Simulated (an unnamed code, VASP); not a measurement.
# Zn3BiO: VASP beside the unnamed code

```
Zn Bi O
1.0
     4.30658    0.00000    0.00000
     0.00000    4.30658    0.00000
     0.00000    0.00000    4.48952
Zn Bi O
3 1 1
Direct
  0.50000 0.00000 0.50000
  0.00000 0.50000 0.50000
  0.50000 0.50000 0.00000
  0.00000 0.00000 0.50000
  0.00000 0.00000 0.00000
```

Alike in both runs: task relaxation of cell and atoms; functional PBE; k mesh 4 × 4 × 4; occupations gaussian, width 0.1 eV; no spin polarisation.

|  | VASP | unnamed code |
| --- | --- | --- |
| version | VASP 6.6.1 | unnamed code |
| potentials or method | VASP PAW PBE potentials, release 64 (Zn, Bi_d, O), cutoff 600 eV | scalar-relativistic, plane waves, PAW |
| valence electrons in the cell | 57 | 57 |

The unnamed code gave:

```
gap on the k mesh at the Fermi level, each at its own relaxed structure (eV) : none
relaxed volume (Å³/atom)                                                     : 26.78
relaxed cell length with the largest relative difference (Å)                 : 5.537
```

Q: Estimate VASP's values.

A: gap on the k mesh at the Fermi level, each at its own relaxed structure (eV): none; relaxed volume (Å³/atom): 25.80; relaxed cell length with the largest relative difference (Å): 5.435.

A gap of «none» marks a metal or a gap that the smearing closes.

The k mesh is coarse, so the values compare programs but aren't converged. Neither program's run includes spin-orbit coupling. Noted on VASP's run: the volume moved by over 15 %.

How long it took:

|  | VASP | unnamed code |
| --- | --- | --- |
| wall time | not given | 153 s |
| run on | 1 core | 1 thread |
| processor | Intel Xeon Platinum 8488C (Sapphire Rapids) | Intel Xeon at 2.5 GHz (Skylake/Cascade Lake) |
| launch command | `mpirun -np 1 vasp_std > vasp.out` | `dft run input.yaml --threads 1 --pin off --max-ram 2560MiB --backend cpu --events-out ev --progress --plain --runs-dir out` |

Each time is that of a single run on a host shared with other jobs, which can slow it. The unnamed code's time covers its whole relaxation, of 11 steps. The unnamed code was a development build.
